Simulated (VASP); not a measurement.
Here is a VASP 6.6.1 calculation.

The input INCAR:

```
SYSTEM = CmSe2
PREC = Accurate
ENCUT = 500
EDIFF = 1E-6
ISMEAR = 0
SIGMA = 0.05
LREAL = .FALSE.
LASPH = .TRUE.
NELM = 200
ALGO = Normal
ISIF = 2
LWAVE = .FALSE.
LCHARG = .TRUE.
ISPIN = 2
MAGMOM = 7.49 -0.09 -0.09
LORBIT = 11
LMAXMIX = 6
LDAU = .TRUE.
LDAUTYPE = 2
LDAUL = 3 -1
LDAUU = 6 0
LDAUJ = 0 0
LDAUPRINT = 1
GGA = CA
LELF = .TRUE.
LVHAR = .TRUE.
NBANDS = 26
GGA_COMPAT = .FALSE.
```

The input KPOINTS:

```
Automatic mesh
0
G
  4 4 4
  0 0 0
```

File POSCAR:

```
CmSe2
1.0
    0.0000000000      3.4019432401      3.4019432401
    3.4019432401      0.0000000000      3.4019432401
    3.4019432401      3.4019432401      0.0000000000
Cm Se
1 2
Direct
    0.0000000000      0.0000000000      0.0000000000
    0.2500000000      0.2500000000      0.2500000000
    0.7500000000      0.7500000000      0.7500000000
```

Potentials or basis: VASP PAW LDA potentials, release 64 (Cm, Se).

Run with:

```sh
$ cat potpaw_LDA.64/Cm/POTCAR potpaw_LDA.64/Se/POTCAR > POTCAR
$ mpirun -np 1 vasp_std > vasp.out
```

What does it give for the pressure?

-0.1 GPa.

Predict the site moments.

Cm +6.83; Se -0.07 μB.

Estimate the net moment.

6.88 μB per cell.

Eigenvalues of the final occupation matrices:
```tsv
site	spin	trace	eigenvalues
site 1 f	1	6.97	0.99 0.99 0.99 1.00 1.00 1.00 1.00
site 1 f	2	0.09	0.01 0.01 0.01 0.01 0.01 0.01 0.04
```

Caveat: the k points lie up to 0.40 Å⁻¹ apart; the magnetic or orbital state may not be the lowest; spin-orbit coupling is left out, which moves the levels of the heavy elements.

Cost: the LDA+U single point behind this (3 atoms in its input) took 2 min on one MPI rank of Intel Xeon 8259CL. The host was shared with other jobs.
